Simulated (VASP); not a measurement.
A run of VASP 6.6.1 is set up as follows.

File POSCAR:

```
ZnF2
1.0
    0.0000000000      2.4926535285      2.4926535285
    2.4926535285      0.0000000000      2.4926535285
    2.4926535285      2.4926535285      0.0000000000
Zn F
1 2
Direct
    0.0000000000      0.0000000000      0.0000000000
    0.2500000000      0.2500000000      0.2500000000
    0.7500000000      0.7500000000      0.7500000000
```

The input INCAR.step1:

```
SYSTEM = ZnF2
ALGO = Normal ; EDIFF = 1E-8
ENCUT = 500 ; ISMEAR = 0
LASPH = .TRUE. ; LCHARG = .FALSE.
LMIXTAU = .TRUE. ; LREAL = .FALSE.
LWAVE = .TRUE. ; METAGGA = R2SCAN
NELM = 60 ; PREC = Accurate
SIGMA = 0.01
```

The input INCAR.step2:

```
SYSTEM = ZnF2
ALGO = Exact ; EDIFF = 1E-8
ENCUT = 500 ; ISMEAR = 0
ISTART = 1 ; LASPH = .TRUE.
LCHARG = .FALSE. ; LMIXTAU = .TRUE.
LOPTICS = .TRUE. ; LREAL = .FALSE.
LWAVE = .TRUE. ; METAGGA = R2SCAN
NBANDS = 54 ; NELM = 1
PREC = Accurate ; SIGMA = 0.01
```

Contents of INCAR.step3:

```
SYSTEM = ZnF2
ALGO = EVGW0 ; EDIFF = 1E-8
ENCUT = 500 ; ENCUTGW = 150.0
ISMEAR = 0 ; ISTART = 1
LASPH = .TRUE. ; LCHARG = .FALSE.
LMIXTAU = .TRUE. ; LREAL = .FALSE.
LWAVE = .FALSE. ; METAGGA = R2SCAN
NBANDS = 54 ; NBANDSGW = 21
NELMGW = 1 ; NOMEGA = 96
OMEGAMAX = 20 ; PREC = Accurate
PRECFOCK = Fast ; SIGMA = 0.01
```

File KPOINTS:

```
k-points
0
G
  6 6 6
  0 0 0
```

Potentials or basis: VASP PAW PBE potentials, release 64 (Zn_GW, F_GW).

The run is started by

```console
$ cat potpaw_PBE.64/Zn_GW/POTCAR potpaw_PBE.64/F_GW/POTCAR > POTCAR
$ cp INCAR.step1 INCAR
$ mpirun -np 1 vasp_std > vasp.out
$ cp INCAR.step2 INCAR
$ mpirun -np 1 vasp_std > vasp.out
$ cp INCAR.step3 INCAR
$ mpirun -np 1 vasp_std > vasp.out
```

(1) Predict the quasiparticle gap.

(2) Predict the least direct quasiparticle gap.

(3) Estimate the least direct gap of the starting levels on the mesh.

(4) Estimate the band gap of the starting levels on the mesh.

Results:

(1) 7.02 eV.

(2) 8.38 eV.

(3) 4.98 eV.

(4) 4.30 eV.

Caveat: the k points lie up to 0.36 Å⁻¹ apart; bands, screening cutoff and mesh are small and nothing is extrapolated, so the quasiparticle values aren't converged; the structure was generated, so it needn't be the stable form of ZnF2.

Cost: the VASP run behind this (3 atoms in its input) took 7.2 min (wall time) on one MPI rank of Intel Xeon Platinum 8488C (Sapphire Rapids). The host was shared, so the time is rough.
